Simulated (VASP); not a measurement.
Crystal: Cu2O.

```
CELL_PARAMETERS angstrom
4.26000 0.00000 0.00000
0.00000 4.26000 0.00000
0.00000 0.00000 4.26000
ATOMIC_POSITIONS crystal
Cu 0.25000 0.25000 0.25000
Cu 0.25000 0.75000 0.75000
Cu 0.75000 0.75000 0.25000
Cu 0.75000 0.25000 0.75000
O 0.00000 0.00000 0.00000
O 0.50000 0.50000 0.50000
```

Base run:

| Item | Value |
| --- | --- |
| Program | VASP 6.6.1 |
| Functional | PBEsol |
| Potentials or basis | VASP PAW PBE potentials, release 64 (Cu, O) |
| Cutoff | 600 eV |
| k mesh | 4 × 4 × 4 |
| Occupations | methfessel-paxton, width 0.05 eV |
| Spin | no spin polarisation |

Its results: band gap on the k mesh 0.50 eV; pressure -2.4 GPa.

Task: After a change of settings the same cell gave: band gap on the k mesh 0.51 eV; pressure -0.4 GPa. Which change was it?
A. k mesh from 4 × 4 × 4 to 5 × 5 × 5
B. k mesh from 4 × 4 × 4 to 2 × 2 × 2
C. k mesh from 4 × 4 × 4 to 7 × 7 × 7
D. k mesh from 4 × 4 × 4 to 3 × 3 × 3

Result: B.

Caveats: some runs use coarse meshes; semilocal functionals underestimate gaps, and a narrow one can read as zero; the PAW data sets were made with another functional, which shifts forces and pressure a little.

Timing: 5 timed runs behind this (PBEsol single point; inputs of 6 atoms) took 15 to 44 s of wall time each (median 30 s), on one MPI rank of Intel Xeon Platinum 8559C (Emerald Rapids). Launch command: `mpirun -np 1 vasp_std > vasp.out`. The hosts were shared with other jobs.
